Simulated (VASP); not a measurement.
# CdPtC6N6 (Fm-3m) in VASP: electric field gradients with LDA

Aim: the electric field gradients of CdPtC6N6 with LDA.

All numbers are computed with VASP 6.6.1; they aren't measurements. Logs are shortened: lines on timing, memory, paths and dates and some standing lists are left out, and cuts for length are marked.

### 1 The cell of the first run

The structure is cubic, space group Fm-3m (No. 225). The conventional cell has a = 10.929 Å, b = 10.929 Å, c = 10.929 Å, α = 90.00°, β = 90.00°, γ = 90.00°. Within 3.0 Å of Cd (site symmetry m-3m) lie 6 N at 2.30 Å. Within 2.7 Å of Pt (site symmetry m-3m) lie 6 C at 2.00 Å. C (site symmetry 4mm) has 1 N at 1.16 Å within 1.6 Å. N (site symmetry 4mm) has 1 C at 1.16 Å within 1.6 Å.

### 2 Electric field gradients, LDA

Input file INCAR:

```
SYSTEM = CdPtC6N6
  PREC = Accurate
  ENCUT = 520
  EDIFF = 1E-8
  ISMEAR = -1
  SIGMA = 0.05
  LREAL = .False.
  LASPH = .True.
  NELM = 120
  ALGO = Normal
  ISIF = 2
  LWAVE = .False.
  LCHARG = .False.
  GGA = CA
  LEFG = .True.
  NBANDS = 59
  GGA_COMPAT = .False.
```

Input file KPOINTS:

```
Automatic mesh
0
Gamma
  5 5 5
  0 0 0
```

Input file POSCAR:

```
CdPtC6N6
1.0
    0.0000000000      5.4645000000      5.4645000000
    5.4645000000      0.0000000000      5.4645000000
    5.4645000000      5.4645000000      0.0000000000
Cd Pt C N
1 1 6 6
Direct
    0.5000000000      0.5000000000      0.5000000000
    0.0000000000      0.0000000000      0.0000000000
    0.1833881846      0.1833881846      0.8166118154
    0.8166118154      0.8166118154      0.1833881846
    0.8166118154      0.1833881846      0.1833881846
    0.1833881846      0.8166118154      0.8166118154
    0.1833881846      0.8166118154      0.1833881846
    0.8166118154      0.1833881846      0.8166118154
    0.2892475474      0.2892475474      0.7107524526
    0.7107524526      0.7107524526      0.2892475474
    0.7107524526      0.2892475474      0.2892475474
    0.2892475474      0.7107524526      0.7107524526
    0.2892475474      0.7107524526      0.2892475474
    0.7107524526      0.2892475474      0.7107524526
```

Potentials or basis: VASP PAW LDA potentials, release 64 (Cd_sv_GW, Pt_sv_GW, C, N).

Command:

```bash
$ cat potpaw_LDA.64/Cd_sv_GW/POTCAR potpaw_LDA.64/Pt_sv_GW/POTCAR potpaw_LDA.64/C/POTCAR potpaw_LDA.64/N/POTCAR > POTCAR
$ mpirun -np 1 vasp_std > vasp.out
```

OUTCAR:

```text
SYSTEM = CdPtC6N6
   PREC = Accurate
   ENCUT = 520
   EDIFF = 1E-8
   ISMEAR = -1
   LREAL = .False.
   LASPH = .True.
   NELM = 120
   ISIF = 2
   GGA = CA

 ion  position               nearest neighbor table
   1  0.500  0.500  0.500-
   2  0.000  0.000  0.000-   3 2.00   4 2.00   5 2.00   6 2.00   7 2.00   8 2.00
   3  0.183  0.183  0.817-   9 1.16   2 2.00
   4  0.817  0.817  0.183-  10 1.16   2 2.00
   5  0.817  0.183  0.183-  11 1.16   2 2.00
   6  0.183  0.817  0.817-  12 1.16   2 2.00
   7  0.183  0.817  0.183-  13 1.16   2 2.00
   8  0.817  0.183  0.817-  14 1.16   2 2.00
   9  0.289  0.289  0.711-   3 1.16
  10  0.711  0.711  0.289-   4 1.16
  11  0.711  0.289  0.289-   5 1.16
  12  0.289  0.711  0.711-   6 1.16
  13  0.289  0.711  0.289-   7 1.16
  14  0.711  0.289  0.711-   8 1.16

  LATTYP: Found a face centered cubic cell.
 ALAT       =    10.9290000000

  Lattice vectors:

 A1 = (   0.0000000000,   5.4645000000,   5.4645000000)
 A2 = (   5.4645000000,   0.0000000000,   5.4645000000)
 A3 = (   5.4645000000,   5.4645000000,   0.0000000000)

Analysis of symmetry for initial positions (statically):
=====================================================================
 Subroutine PRICEL returns:
 Original cell was already a primitive cell.

 Routine SETGRP: Setting up the symmetry group for a
 face centered cubic supercell.

 Subroutine GETGRP returns: Found 48 space group operations
 (whereof 48 operations were pure point group operations)
 out of a pool of 48 trial point group operations.

The static configuration has the point symmetry O_h .

Analysis of symmetry for dynamics (positions and initial velocities):
=====================================================================
 Subroutine PRICEL returns:
 Original cell was already a primitive cell.

 Routine SETGRP: Setting up the symmetry group for a
 face centered cubic supercell.

 Subroutine GETGRP returns: Found 48 space group operations
 (whereof 48 operations were pure point group operations)
 out of a pool of 48 trial point group operations.

The dynamic configuration has the point symmetry O_h .

 Subroutine INISYM returns: Found 48 space group operations
 (whereof 48 operations are pure point group operations),
 and found     1 'primitive' translations

----------------------------------------------------------------------------------------

                                     Primitive cell

  volume of cell :     326.3482

  direct lattice vectors                    reciprocal lattice vectors
     0.000000000  5.464500000  5.464500000    -0.091499680  0.091499680  0.091499680
     5.464500000  0.000000000  5.464500000     0.091499680 -0.091499680  0.091499680
     5.464500000  5.464500000  0.000000000     0.091499680  0.091499680 -0.091499680

  length of vectors
     7.727970012  7.727970012  7.727970012     0.158482094  0.158482094  0.158482094

  position of ions in fractional coordinates (direct lattice)
     0.500000000  0.500000000  0.500000000
     0.000000000  0.000000000  0.000000000
     0.183388185  0.183388185  0.816611815
     0.816611815  0.816611815  0.183388185
     0.816611815  0.183388185  0.183388185
     0.183388185  0.816611815  0.816611815
     0.183388185  0.816611815  0.183388185
     0.816611815  0.183388185  0.816611815
     0.289247547  0.289247547  0.710752453
     0.710752453  0.710752453  0.289247547
     0.710752453  0.289247547  0.289247547
     0.289247547  0.710752453  0.710752453
     0.289247547  0.710752453  0.289247547
     0.710752453  0.289247547  0.710752453

[... 98 lines left out ...]
   GGA     = CA    functional components
   LHFCALC =     F    Hartree Fock is set to
   AEXX    =    0.0000 exact exchange contribution
   IVDW    =     0    specifies the selected vdW correction
   LEPSILON=     F    determine dielectric tensor
   LRPA    =     F    only Hartree local field effects (RPA)
 non-spin polarized calculation
  energy-cutoff  :      520.00
  volume of cell :      326.35
 maximum number of plane-waves:      8802
 NGX is ok and might be reduce to    60

 number of electron      91.9999995 magnetization

 Free energy of the ion-electron system (eV)
  ---------------------------------------------------
  ext. energy  EPLUGINS =         0.00000000
  ---------------------------------------------------
  free energy    TOTEN  =      -117.02691829 eV

  energy without entropy =     -117.02691829  energy(sigma->0) =     -117.02691829

 E-fermi :  -2.5699     XC(G=0):  -6.8772

 val. band max:       -4.0479778965   @ k =  -0.4000   0.2000   0.0000
 cond. band min:       1.2258254794   @ k =   0.4000   0.4000   0.0000
 fundamental gap:      5.2738033759
 Fermi energy:        -2.5698853220

 k-point     1 :       0.0000    0.0000    0.0000
  band No.  band energies     occupation
      1    -102.6453      2.00000
      2    -101.7381      2.00000
      3     -63.1584      2.00000
      4     -63.1584      2.00000
      5     -63.1584      2.00000
      6     -57.0232      2.00000
[... 599 lines left out ...]
     57       3.2703      0.00000
     58       3.8631      0.00000
 [bands above 58 left out]

------------------------ aborting loop because EDIFF is reached ----------------------------------------

  FORCE on cell =-STRESS in cart. coord.  units (eV):
  Direction    XX          YY          ZZ          XY          YZ          ZX
  --------------------------------------------------------------------------------------
  -------------------------------------------------------------------------------------
  Total       -3.5729133     -3.5729133     -3.5729133     -0.0000000     -0.0000000     -0.0000000
  in kB      -17.5408961    -17.5408961    -17.5408961     -0.0000000     -0.0000000     -0.0000000
  external PRESSURE =     -17.5408961 kB  Pullay stress =       0.0000000 kB

 VOLUME and BASIS-vectors are now :
 -----------------------------------------------------------------------------
  energy-cutoff  :      520.00
  volume of cell :      326.35
      direct lattice vectors                 reciprocal lattice vectors
     0.000000000  5.464500000  5.464500000    -0.091499680  0.091499680  0.091499680
     5.464500000  0.000000000  5.464500000     0.091499680 -0.091499680  0.091499680
     5.464500000  5.464500000  0.000000000     0.091499680  0.091499680 -0.091499680

 POSITION                                       TOTAL-FORCE (eV/Angst)
 -----------------------------------------------------------------------------------
      5.46450      5.46450      5.46450        -0.000000      0.000000     -0.000000
      0.00000      0.00000      0.00000        -0.000000      0.000000     -0.000000
      5.46450      5.46450      2.00425        -0.000000      0.000000     -0.131685
      5.46450      5.46450      8.92475        -0.000000      0.000000      0.131685
      2.00425      5.46450      5.46450        -0.131685      0.000000     -0.000000
      8.92475      5.46450      5.46450         0.131685      0.000000     -0.000000
      5.46450      2.00425      5.46450        -0.000000     -0.131685     -0.000000
      5.46450      8.92475      5.46450        -0.000000      0.131685     -0.000000
      5.46450      5.46450      3.16119        -0.000000      0.000000      0.008398
      5.46450      5.46450      7.76781        -0.000000      0.000000     -0.008398
      3.16119      5.46450      5.46450         0.008398      0.000000     -0.000000
      7.76781      5.46450      5.46450        -0.008398      0.000000     -0.000000
      5.46450      3.16119      5.46450        -0.000000      0.008398     -0.000000
      5.46450      7.76781      5.46450        -0.000000     -0.008398     -0.000000
 -----------------------------------------------------------------------------------
    total drift:                                0.000000      0.000000      0.000000

  FREE ENERGIE OF THE ION-ELECTRON SYSTEM (eV)
  ---------------------------------------------------
  free  energy   TOTEN  =      -117.0269182903 eV

  energy  without entropy=     -117.0269182903  energy(sigma->0) =     -117.02691829

 Electric field gradients (V/A^2)
---------------------------------------------------------------------
 ion       V_xx      V_yy      V_zz      V_xy      V_xz      V_yz
---------------------------------------------------------------------
   1       0.000     0.000     0.000     0.006     0.006     0.006
   2      -0.000    -0.000    -0.000    -0.001    -0.001    -0.001
   3      25.743    25.743   -51.485    -0.000     0.000     0.000
   4      25.743    25.743   -51.485    -0.000     0.000     0.000
   5     -51.485    25.743    25.743     0.000     0.000    -0.000
   6     -51.485    25.743    25.743     0.000     0.000    -0.000
   7      25.743   -51.485    25.743     0.000    -0.000     0.000
   8      25.743   -51.485    25.743     0.000    -0.000     0.000
   9      35.415    35.415   -70.831    -0.000    -0.000    -0.000
  10      35.415    35.415   -70.831    -0.000    -0.000    -0.000
  11     -70.831    35.415    35.415    -0.000    -0.000    -0.000
  12     -70.831    35.415    35.415    -0.000    -0.000    -0.000
  13      35.415   -70.831    35.415    -0.000    -0.000    -0.000
  14      35.415   -70.831    35.415    -0.000    -0.000    -0.000
---------------------------------------------------------------------

 Electric field gradients after diagonalization (V/A^2)
 (convention: |V_zz| > |V_xx| > |V_yy|)
----------------------------------------------------------------------
 ion       V_xx      V_yy      V_zz     asymmetry (V_yy - V_xx)/ V_zz
----------------------------------------------------------------------
   1      -0.006    -0.006     0.012       0.000
   2       0.001     0.001    -0.001       0.000
   3      25.743    25.743   -51.485       0.000
   4      25.743    25.743   -51.485       0.000
   5      25.743    25.743   -51.485       0.000
   6      25.743    25.743   -51.485       0.000
   7      25.743    25.743   -51.485       0.000
   8      25.743    25.743   -51.485       0.000
   9      35.415    35.415   -70.831       0.000
  10      35.415    35.415   -70.831       0.000
  11      35.415    35.415   -70.831       0.000
  12      35.415    35.415   -70.831       0.000
  13      35.415    35.415   -70.831       0.000
  14      35.415    35.415   -70.831       0.000
----------------------------------------------------------------------

           NMR quadrupolar parameters

 Cq : quadrupolar parameter    Cq=e*Q*V_zz/h
 eta: asymmetry parameters     (V_yy - V_xx)/ V_zz
 Q  : nuclear electric quadrupole moment in mb (millibarn)
----------------------------------------------------------------------
 ion       Cq(MHz)       eta       Q (mb)
----------------------------------------------------------------------
   1       0.000       0.000       1.000
   2      -0.000       0.000       1.000
   3      -0.124       0.000       1.000
   4      -0.124       0.000       1.000
   5      -0.124       0.000       1.000
   6      -0.124       0.000       1.000
   7      -0.124       0.000       1.000
   8      -0.124       0.000       1.000
   9      -0.171       0.000       1.000
  10      -0.171       0.000       1.000
  11      -0.171       0.000       1.000
  12      -0.171       0.000       1.000
  13      -0.171       0.000       1.000
  14      -0.171       0.000       1.000
----------------------------------------------------------------------
```

Run time: 13 min. Hardware: 1 thread of Intel Xeon Platinum 8259CL at 2.50GHz (Skylake/Cascade Lake), shared host; peak memory 0.51 GiB.

What came out:

* Free energy: -117.0269 eV
* Pressure: -1.8 GPa
* Largest force: 0.132 eV/Å
* Band gap on the k mesh: 5.27 eV (least direct gap 5.41 eV)
* Largest electric field gradient by atom: Cd +0.0; Pt +0.0; C -51.5; N -70.8 V/Å²

Forces on the atoms (eV/Å):
```
Cd   0.000  0.000  0.000
Pt   0.000  0.000  0.000
C    0.000  0.000 -0.132
C    0.000  0.000  0.132
C   -0.132  0.000  0.000
C    0.132  0.000  0.000
C    0.000 -0.132  0.000
C    0.000  0.132  0.000
N    0.000  0.000  0.008
N    0.000  0.000 -0.008
N    0.008  0.000  0.000
N   -0.008  0.000  0.000
N    0.000  0.008  0.000
N    0.000 -0.008  0.000
```

Electric field gradients, principal values (V/Å²):
```
atom   least  middle  greatest (by size)
1 Cd  -0.006  -0.006               0.012
2 Pt  -0.001   0.001               0.001
 3 C  25.743  25.743             -51.485
 4 C  25.743  25.743             -51.485
 5 C  25.743  25.743             -51.485
 6 C  25.743  25.743             -51.485
 7 C  25.743  25.743             -51.485
 8 C  25.743  25.743             -51.485
 9 N  35.415  35.415             -70.831
10 N  35.415  35.415             -70.831
11 N  35.415  35.415             -70.831
12 N  35.415  35.415             -70.831
13 N  35.415  35.415             -70.831
14 N  35.415  35.415             -70.831
```

Caveat: without QUAD_EFG the Cq values of the log hold for a quadrupole moment of 1 mb, not for the nuclei; spin-orbit coupling is left out, which moves the levels of the heavy elements; an odd mesh through Γ misses points on the zone boundary, where band edges can lie.
